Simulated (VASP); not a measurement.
# KF (Fmmm) in VASP: a series of runs

The runs below take KF through single point, with PBE.

Everything below comes from runs of VASP 6.6.1. Logs are shortened: lines on timing, memory, paths and dates and some standing lists are left out, and cuts for length are marked.

### Step 1. The cell of the first run

Symmetry: Fmmm, No. 69, orthorhombic system. Conventional cell: a = 5.231 Å, b = 5.421 Å, c = 6.234 Å, α = 90.00°, β = 90.00°, γ = 90.00°. K (site symmetry mmm) has 6 F at 2.62 to 3.12 Å within 3.5 Å. F (site symmetry mmm) has 6 K at 2.62 to 3.12 Å within 3.5 Å.

### Step 2. Single point, PBE (normal strain along x -0.0350, normal strain along z +0.1500)

The input, INCAR:

```
SYSTEM = KF
PREC     = Accurate       ! precision mode
ENCUT    = 520            ! plane-wave cutoff, eV
EDIFF    = 1E-6           ! SCF threshold, eV
ISMEAR   = 0              ! smearing method
SIGMA    = 0.05           ! smearing width, eV
LREAL    = .FALSE.        ! projectors in reciprocal space
LASPH    = .TRUE.         ! aspherical terms in the spheres
NELM     = 60             ! most SCF steps
ALGO     = Normal         ! electronic algorithm
ISIF     = 2              ! what is computed and relaxed
LWAVE    = .FALSE.        ! write WAVECAR
LCHARG   = .TRUE.         ! write CHGCAR
GGA      = PE             ! functional
LELF     = .TRUE.         ! ELF
LVHAR    = .TRUE.       
NBANDS   = 15             ! bands
```

The input, KPOINTS:

```
Automatic mesh
0
G
  8 8 8
  0 0 0
```

The input, POSCAR:

```
KF
1.0
    0.0000000000      2.7105354767      3.1171157982
    2.6156667350      0.0000000000      3.1171157982
    2.6156667350      2.7105354767      0.0000000000
K F
1 1
Direct
    0.0000000000      0.0000000000      0.0000000000
    0.5000000000      0.5000000000      0.5000000000
```

Potentials or basis: VASP PAW PBE potentials, release 64 (K_sv, F).

Command:

```bash
$ cat potpaw_PBE.64/K_sv/POTCAR potpaw_PBE.64/F/POTCAR > POTCAR
$ mpirun -np 1 vasp_std > vasp.out
```

OUTCAR:

```text
SYSTEM = KF
   PREC = Accurate
   ENCUT = 520
   EDIFF = 1E-6
   ISMEAR = 0
   LREAL = .FALSE.
   LASPH = .TRUE.
   NELM = 60
   ISIF = 2
   GGA = PE

 ion  position               nearest neighbor table
   1  0.000  0.000  0.000-   2 2.62   2 2.62   2 2.71   2 2.71
   2  0.500  0.500  0.500-   1 2.62   1 2.62   1 2.71   1 2.71

  LATTYP: Found a face centered orthorhombic cell.
 ALAT       =     5.2313334700
 B/A-ratio  =     1.0362694301
 C/A-ratio  =     1.1917098446

  Lattice vectors:

 A1 = (   0.0000000000,   2.7105354767,   3.1171157982)
 A2 = (   2.6156667350,   0.0000000000,   3.1171157982)
 A3 = (   2.6156667350,   2.7105354767,   0.0000000000)

Analysis of symmetry for initial positions (statically):
=====================================================================
 Subroutine PRICEL returns:
 Original cell was already a primitive cell.

 Routine SETGRP: Setting up the symmetry group for a
 face centered orthorhombic supercell.

 Subroutine GETGRP returns: Found  8 space group operations
 (whereof  8 operations were pure point group operations)
 out of a pool of  8 trial point group operations.

The static configuration has the point symmetry D_2h.

Analysis of symmetry for dynamics (positions and initial velocities):
=====================================================================
 Subroutine PRICEL returns:
 Original cell was already a primitive cell.

 Routine SETGRP: Setting up the symmetry group for a
 face centered orthorhombic supercell.

 Subroutine GETGRP returns: Found  8 space group operations
 (whereof  8 operations were pure point group operations)
 out of a pool of  8 trial point group operations.

The dynamic configuration has the point symmetry D_2h.

 Subroutine INISYM returns: Found  8 space group operations
 (whereof  8 operations are pure point group operations),
 and found     1 'primitive' translations

----------------------------------------------------------------------------------------

                                     Primitive cell

  volume of cell :      44.1998

  direct lattice vectors                    reciprocal lattice vectors
     0.000000000  2.710535477  3.117115798    -0.191155851  0.184465396  0.160404692
     2.615666735  0.000000000  3.117115798     0.191155851 -0.184465396  0.160404692
     2.615666735  2.710535477  0.000000000     0.191155851  0.184465396 -0.160404692

  length of vectors
     4.130788480  4.069167405  3.766791080     0.310318718  0.310318718  0.310318718

  position of ions in fractional coordinates (direct lattice)
     0.000000000  0.000000000  0.000000000
     0.500000000  0.500000000  0.500000000

  ion indices of the primitive-cell ions
   primitive index   ion index
                 1           1
                 2           2

----------------------------------------------------------------------------------------

 KPOINTS: Automatic mesh

Automatic generation of k-mesh.
 Grid dimensions read from file:
 generate k-points for:    8    8    8

 Generating k-lattice:

  Cartesian coordinates                     Fractional coordinates (reciprocal lattice)
    -0.023894481  0.023058174  0.020050587     0.125000000  0.000000000  0.000000000
     0.023894481 -0.023058174  0.020050587    -0.000000000  0.125000000 -0.000000000
     0.023894481  0.023058174 -0.020050587     0.000000000  0.000000000  0.125000000

  Length of vectors
     0.038789840  0.038789840  0.038789840

  Shift w.r.t. Gamma in fractional coordinates (k-lattice)
     0.000000000  0.000000000  0.000000000

 Subroutine IBZKPT returns following result:
 ===========================================

 Found     95 irreducible k-points:

 Following reciprocal coordinates:
            Coordinates               Weight
  0.000000  0.000000  0.000000      1.000000
  0.125000 -0.000000  0.000000      8.000000
  0.250000 -0.000000  0.000000      8.000000
  0.375000  0.000000 -0.000000      8.000000
  0.500000 -0.000000  0.000000      4.000000
  0.125000  0.125000  0.000000      2.000000
[... 16 lines left out ...]
  0.250000 -0.000000  0.125000      8.000000
  0.375000  0.000000  0.125000      8.000000
 [... further k-points ...]
   k-points           NKPTS =     95   k-points in BZ     NKDIM =     95   number of bands    NBANDS=     15
   number of dos      NEDOS =    301   number of ions     NIONS =      2
   total plane-waves  NPLWV =  26880
   dimension x,y,z NGX =    32 NGY =   30 NGZ =   28
   dimension x,y,z NGXF=    64 NGYF=   60 NGZF=   56
   ions per type =               1   1
   NGX,Y,Z   is equivalent  to a cutoff of  12.88, 12.26, 12.36 a.u.
   NGXF,Y,Z  is equivalent  to a cutoff of  25.76, 24.51, 24.72 a.u.
 SYSTEM =  KF
   PREC   = accura    normal or accurate (medium, high low for compatibility)
   ISTART =      0    job   : 0-new  1-cont  2-samecut
   ICHARG =      2    charge: 1-file 2-atom 10-const
   ISPIN  =      1    spin polarized calculation?
   LNONCOLLINEAR =      F non collinear calculations
   LSORBIT =      F    spin-orbit coupling
   LASPH  =      T    aspherical Exc in radial PAW
   ENCUT  =  520.0 eV  38.22 Ry    6.18 a.u.   7.68  7.57  7.00*2*pi/ulx,y,z
   NELM   =     60;   NELMIN=  2; NELMDL= -5     # of ELM steps
   EDIFF  = 0.1E-05   stopping-criterion for ELM
   LREAL  =      F    real-space projection
[... 7 lines left out ...]
   TEBEG  =    0.0;   TEEND  =   0.0 temperature during run
   PSTRESS=    0.0 pullay stress
   NELECT =      16.0000    total number of electrons
   NUPDOWN=      -1.0000    fix difference up-down
   EMIN   =  10.00;   EMAX   =-10.00  energy-range for DOS
   EFERMI =   0.00;   METHOD = LEGACY
   ISMEAR =     0;   SIGMA  =   0.05  broadening in eV -4-tet -1-fermi 0-gaus
   EFERMI_NEDOS =   21; number of points for ismear=-14 and -15
   IALGO  =     38    algorithm
   IMIX   =      4    mixing-type and parameters
     AMIX     =   0.40;   BMIX     =  1.00
     AMIX_MAG =   1.60;   BMIX_MAG =  1.00
  volume/ion in A,a.u.               =      22.10       149.14
  Fermi-wavevector in a.u.,A,eV,Ry     =   1.166742  2.204822 18.521420  1.361286
  Thomas-Fermi vector in A             =   2.303251
   LORBIT       =      0    0 simple, 1 ext, 2 COOP (PROOUT), +10 PAW based schemes
   GGA     = PE    functional components
   LHFCALC =     F    Hartree Fock is set to
   AEXX    =    0.0000 exact exchange contribution
   IVDW    =     0    specifies the selected vdW correction
   LEPSILON=     F    determine dielectric tensor
   LRPA    =     F    only Hartree local field effects (RPA)
 non-spin polarized calculation
 Gauss-broadening in eV      SIGMA  =   0.05
  energy-cutoff  :      520.00
  volume of cell :       44.20
 maximum number of plane-waves:      1204
   NGX = 15   NGY = 15   NGZ = 13

 number of electron      16.0000009 magnetization

 Free energy of the ion-electron system (eV)
  ---------------------------------------------------
  ext. energy  EPLUGINS =         0.00000000
  ---------------------------------------------------
  free energy    TOTEN  =        -8.22067185 eV

  energy without entropy =       -8.22067185  energy(sigma->0) =       -8.22067185

 E-fermi :  -2.7717     XC(G=0):  -7.7292

 val. band max:       -3.0983074546   @ k =   0.0000   0.0000   0.0000
 cond. band min:       2.2400651085   @ k =   0.0000   0.0000   0.0000
 fundamental gap:      5.3383725631
 Fermi energy:        -2.7716777516

 k-point     1 :       0.0000    0.0000    0.0000
  band No.  band energies     occupation
      1     -29.6439      2.00000
      2     -21.7654      2.00000
      3     -13.0606      2.00000
      4     -12.9479      2.00000
      5     -12.9476      2.00000
      6      -3.2199      2.00000
      7      -3.1513      2.00000
      8      -3.0983      2.00000
      9       2.2401      0.00000
     10       6.6915      0.00000
     11       7.4213      0.00000
     12       7.5736      0.00000
     13       8.1018      0.00000
     14       9.3364      0.00000
     15      13.0022      0.00000

 k-point     2 :       0.1250   -0.0000    0.0000
  band No.  band energies     occupation
      1     -29.6361      2.00000
      2     -21.7739      2.00000
      3     -13.0760      2.00000
      4     -12.9660      2.00000
      5     -12.9427      2.00000
      6      -3.2841      2.00000
      7      -3.2220      2.00000
      8      -3.1681      2.00000
      9       2.6104      0.00000
     10       6.7812      0.00000
     11       7.3182      0.00000
     12       7.6751      0.00000
     13       8.2419      0.00000
     14       9.4427      0.00000
     15      13.6280      0.00000

 k-point     3 :       0.2500   -0.0000    0.0000
  band No.  band energies     occupation
      1     -29.6172      2.00000
      2     -21.7943      2.00000
      3     -13.1192      2.00000
      4     -13.0035      2.00000
      5     -12.9300      2.00000
      6      -3.5246      2.00000
      7      -3.3135      2.00000
      8      -3.2939      2.00000
      9       3.5630      0.00000
     10       6.5728      0.00000
     11       7.5270      0.00000
     12       8.1062      0.00000
     13       8.7273      0.00000
     14       9.7426      0.00000
     15      13.7183      0.00000
[... 343 lines left out ...]
 k-point    23 :       0.2500   -0.0000    0.1250
  band No.  band energies     occupation
      1     -29.6161      2.00000
      2     -21.7894      2.00000
      3     -13.0950      2.00000
      4     -13.0246      2.00000
      5     -12.9671      2.00000
      6      -3.5419      2.00000
      7      -3.2871      2.00000
      8      -3.1998      2.00000
      9       3.4512      0.00000
     10       6.3878      0.00000
     11       7.6456      0.00000
     12       8.1366      0.00000
     13       8.7505      0.00000
     14       9.5450      0.00000
     15      14.2012      0.00000

 k-point    24 :       0.3750    0.0000    0.1250
  band No.  band energies     occupation
      1     -29.5975      2.00000
      2     -21.8058      2.00000
      3     -13.1476      2.00000
      4     -13.0578      2.00000
      5     -12.9709      2.00000
      6      -3.6796      2.00000
      7      -3.3727      2.00000
      8      -3.3295      2.00000
      9       4.5275      0.00000
     10       6.1295      0.00000
     11       8.0460      0.00000
     12       8.4814      0.00000
     13       9.4894      0.00000
     14       9.9143      0.00000
     15      12.5689      0.00000

 [... further k-points ...]

------------------------ aborting loop because EDIFF is reached ----------------------------------------

  FORCE on cell =-STRESS in cart. coord.  units (eV):
  Direction    XX          YY          ZZ          XY          YZ          ZX
  --------------------------------------------------------------------------------------
  -------------------------------------------------------------------------------------
  Total        0.2050903     -0.2696413     -0.8509813      0.0000000      0.0000000      0.0000000
  in kB        7.4342163     -9.7740956    -30.8468048      0.0000000      0.0000000      0.0000000
  external PRESSURE =     -11.0622280 kB  Pullay stress =       0.0000000 kB

 VOLUME and BASIS-vectors are now :
 -----------------------------------------------------------------------------
  energy-cutoff  :      520.00
  volume of cell :       44.20
      direct lattice vectors                 reciprocal lattice vectors
     0.000000000  2.710535477  3.117115798    -0.191155851  0.184465396  0.160404692
     2.615666735  0.000000000  3.117115798     0.191155851 -0.184465396  0.160404692
     2.615666735  2.710535477  0.000000000     0.191155851  0.184465396 -0.160404692

 POSITION                                       TOTAL-FORCE (eV/Angst)
 -----------------------------------------------------------------------------------
      0.00000      0.00000      0.00000         0.000000      0.000000      0.000000
      2.61567      2.71054      3.11712         0.000000      0.000000      0.000000
 -----------------------------------------------------------------------------------
    total drift:                                0.000000     -0.000000      0.000000

  FREE ENERGIE OF THE ION-ELECTRON SYSTEM (eV)
  ---------------------------------------------------
  free  energy   TOTEN  =        -8.2206718543 eV

  energy  without entropy=       -8.2206718543  energy(sigma->0) =       -8.22067185
```

It took 69 s on 1 thread of Intel Xeon Platinum 8259CL at 2.50GHz (Skylake/Cascade Lake), shared host; peak memory 0.2 GiB.

What came out:

```
Free energy            : -8.2207 eV
Pressure               : -1.1 GPa
Band gap on the k mesh : 5.34 eV
```

Caveat: the cell differs from its parent crystal (normal strain along x -0.0350, normal strain along z +0.1500). A k mesh can miss the band edges.

### Step 3. Single point, PBE (normal strain along x +0.0350, normal strain along z +0.0750)

The input, INCAR:

```
SYSTEM = KF
PREC = Accurate
ENCUT = 520
EDIFF = 1E-6
ISMEAR = 0
SIGMA = 0.05
LREAL = .False.
LASPH = .True.
NELM = 80
ALGO = Normal
ISIF = 2
LWAVE = .False.
LCHARG = .False.
GGA = PE
NBANDS = 15
```

The input, KPOINTS:

```
Automatic mesh
0
Gamma
  8 8 8
  0 0 0
```

The input, POSCAR:

```
KF
1.0
    0.0000000000      2.7105354767      2.9138256375
    2.8054042184      0.0000000000      2.9138256375
    2.8054042184      2.7105354767      0.0000000000
K F
1 1
Direct
    0.0000000000      0.0000000000      0.0000000000
    0.5000000000      0.5000000000      0.5000000000
```

Potentials or basis: VASP PAW PBE potentials, release 64 (K_sv, F).

Command:

```bash
$ cat potpaw_PBE.64/K_sv/POTCAR potpaw_PBE.64/F/POTCAR > POTCAR
$ mpirun -np 1 vasp_std > vasp.out
```

Wall time 92 s (1 thread of Intel Xeon Platinum 8259CL at 2.50GHz (Skylake/Cascade Lake), shared host); peak memory 0.2 GiB.

Results (log left out):

| Item | Value |
| --- | --- |
| Free energy | -8.2584 eV |
| Pressure | -2.2 GPa |
| Band gap on the k mesh | 5.41 eV |

Stress tensor (GPa, compression positive):
```
-2.36  0.00  0.00
 0.00 -1.34  0.00
 0.00  0.00 -2.99
```

Levels at points of the mesh, in eV from the valence-band top:
```csv
k point,band 5,band 6,band 7,band 8,band 9,band 10,band 11,band 12
"(0.00, 0.00, 0.00)",-9.92,-0.05,-0.03,0.00,5.41,10.05,10.24,10.40
"(0.50, 0.00, 0.00)",-9.93,-0.67,-0.29,-0.27,8.40,9.51,11.18,11.54
"(0.50, 0.50, 0.00)",-10.03,-0.33,-0.10,-0.07,8.14,9.44,10.30,12.82
"(0.50, 0.00, 0.50)",-10.09,-0.23,-0.14,-0.12,7.89,9.53,10.97,12.77
"(0.00, 0.50, 0.50)",-10.06,-0.29,-0.13,-0.08,8.03,9.46,10.65,12.76
```

Caveat: the cell differs from its parent crystal (normal strain along x +0.0350, normal strain along z +0.0750).

### Step 4. Single point, PBE (normal strain along x -0.0350, normal strain along z +0.0375)

The input, INCAR:

```
ALGO = Normal ; EDIFF = 1E-7
ENCUT = 520 ; GGA = PE
ISIF = 2 ; ISMEAR = 0
LASPH = T ; LCHARG = F
LREAL = F ; LWAVE = F
NBANDS = 15 ; NELM = 80
PREC = Accurate ; SIGMA = 0.05
```

The input, KPOINTS:

```
k-points
0
Gamma
  8 8 8
```

The input, POSCAR:

```
KF
1.0
    0.0000000000      2.7105354767      2.8121805571
    2.6156667350      0.0000000000      2.8121805571
    2.6156667350      2.7105354767      0.0000000000
K F
1 1
Direct
    0.0000000000      0.0000000000      0.0000000000
    0.5000000000      0.5000000000      0.5000000000
```

Command:

```bash
$ cat potpaw_PBE.64/K_sv/POTCAR potpaw_PBE.64/F/POTCAR > POTCAR
$ mpirun -np 1 vasp_std > vasp.out
```

Wall time 1.8 min (1 thread of Oxide Virtual Turin-like, shared host); peak memory 0.16 GiB.

It converged, with:

```
Free energy            : -8.2841 eV
Pressure               : 0.3 GPa
Band gap on the k mesh : 5.87 eV
```

Stress tensor (GPa, compression positive):
```
 2.10  0.00  0.00
 0.00  0.06  0.00
 0.00  0.00 -1.32
```

Levels at points of the mesh, in eV from the valence-band top:
```csv
k point,band 5,band 6,band 7,band 8,band 9,band 10,band 11,band 12
"(0.00, 0.00, 0.00)",-9.57,-0.09,-0.05,0.00,5.87,10.33,10.53,10.72
"(0.50, 0.00, 0.00)",-9.57,-0.80,-0.38,-0.36,8.82,10.22,11.65,12.03
"(0.50, 0.50, 0.00)",-9.71,-0.35,-0.11,-0.05,8.25,10.00,11.07,13.36
"(0.50, 0.00, 0.50)",-9.74,-0.28,-0.16,-0.06,8.14,10.00,11.41,13.31
"(0.00, 0.50, 0.50)",-9.79,-0.19,-0.17,-0.13,7.99,10.06,11.74,13.32
```

Caveat: the cell differs from its parent crystal (normal strain along x -0.0350, normal strain along z +0.0375). A k mesh can miss the band edges.

### Step 5. The runs side by side

```tsv
cell	gap on the mesh (eV)	pressure (GPa)
a = 4.131, b = 4.069, c = 3.767 Å, angles 63.5, 61.8, 54.7°, 2 atoms	5.34	-1.1
a = 3.980, b = 4.045, c = 3.901 Å, angles 60.1, 61.8, 58.2°, 2 atoms	5.41	-2.2
a = 3.906, b = 3.841, c = 3.767 Å, angles 61.8, 60.0, 58.2°, 2 atoms	5.87	0.3
```

Alike in all rows: task single point; level PBE; potentials or basis VASP PAW PBE potentials, release 64 (K_sv, F); no spin polarisation; k mesh 8 × 8 × 8; cutoff (eV) 520; smearing gaussian 0.05 eV.

Total energies depend on the potentials used, so only differences within one code and one set of settings carry meaning.
